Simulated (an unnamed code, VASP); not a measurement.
**Pb in VASP and in the unnamed code**

Contents of INCAR:

```
PREC = Accurate
ENCUT = 520
EDIFF = 1E-7
ISMEAR = -1
SIGMA = 0.05
LREAL = False
LASPH = True
NELM = 80
ALGO = Normal
ISIF = 2
LWAVE = False
LCHARG = False
GGA = CA
NBANDS = 21
```

Contents of KPOINTS:

```
regular mesh
0
Gamma
  8 8 8
```

The input POSCAR:

```
Pb
1.0
   -0.0343900006      3.4218050552      3.4218050552
    3.4218050552     -0.0343900006      3.4218050552
    3.4218050552      3.4218050552     -0.0343900006
Pb
2
Direct
    0.0000000000      0.0000000000      0.0000000000
    0.2500000000      0.2500000000      0.2500000000
```

Input for the unnamed code:

```yaml
crystal:
  lattice:
    - [-0.0343900006, 3.4218050552, 3.4218050552]
    - [3.4218050552, -0.0343900006, 3.4218050552]
    - [3.4218050552, 3.4218050552, -0.0343900006]
  atoms:
    - { symbol: Pb, position: [0.0, 0.0, 0.0] }
    - { symbol: Pb, position: [0.25, 0.25, 0.25] }
kpoints:
  mp_grid: { grid: [8, 8, 8] }
  band_path:
    path:
      - [0.0, 0.0, 0.0]
      - [0.5, 0.5, 0.5]
      - [0.2525443832, 0.5, 0.7474556168]
      - [-0.2525443832, 0.2525443832, 0.5]
      - [0.0, 0.0, 0.5]
      - [0.0, 0.0, 0.0]
      - [-0.3762721916, 0.0, 0.3762721916]
      - [0.0, 0.3762721916, 0.6237278084]
      - [0.0, 0.5, 0.5]
    npoints: 5
scf:
  occupations: { method: fermi_dirac, width: 0.05 }
hamiltonian:
  xc: lda
  pseudopotentials: { kind: all_electron, lapw: { basis_error: 0.00025 } }
output:
  forces: true
  stress: true
  eigenvalues: true
```

Change from the starting cell: equal xy, yz and zx shear strains of -1 %.

Alike in both runs: task single point; functional LDA; k mesh 8 × 8 × 8; occupations fermi-dirac, width 0.05 eV; no spin polarisation.

|  | VASP | unnamed code |
| --- | --- | --- |
| version | VASP 6.6.1 | unnamed code |
| potentials or method | VASP PAW LDA potentials, release 64 (Pb_d), cutoff 520 eV | all-electron LAPW, scalar-relativistic |

```csv
,VASP,unnamed code,unnamed code less VASP
pressure (GPa),-0.7,-0.7,-0.03
"traceless stress, the component that is largest in VASP (GPa)",0.35,0.35,-0.004
rms of the force components (eV/Å),0.067,0.066,-0.0010
```

LDA's correlation is that of Perdew and Zunger in VASP and of Perdew and Wang (1992) in the unnamed code. Atom by atom the forces differ by 0.001 eV/Å (rms over components). The unnamed code ran all-electron here, and VASP with PAW potentials.

Neither program's run includes spin-orbit coupling.

Cost of the runs:

- unnamed code: 35 s of wall time on 1 thread of an Intel Xeon Platinum 8488C (Sapphire Rapids), started by `dft run input.yaml --threads 1 --pin off --max-ram 3072MiB --backend cpu --events-out ev --progress --plain --runs-dir out`.

Each time is that of a single run on a shared host, so it is rough. A time includes anything else that the run computed. The unnamed code was a development build.
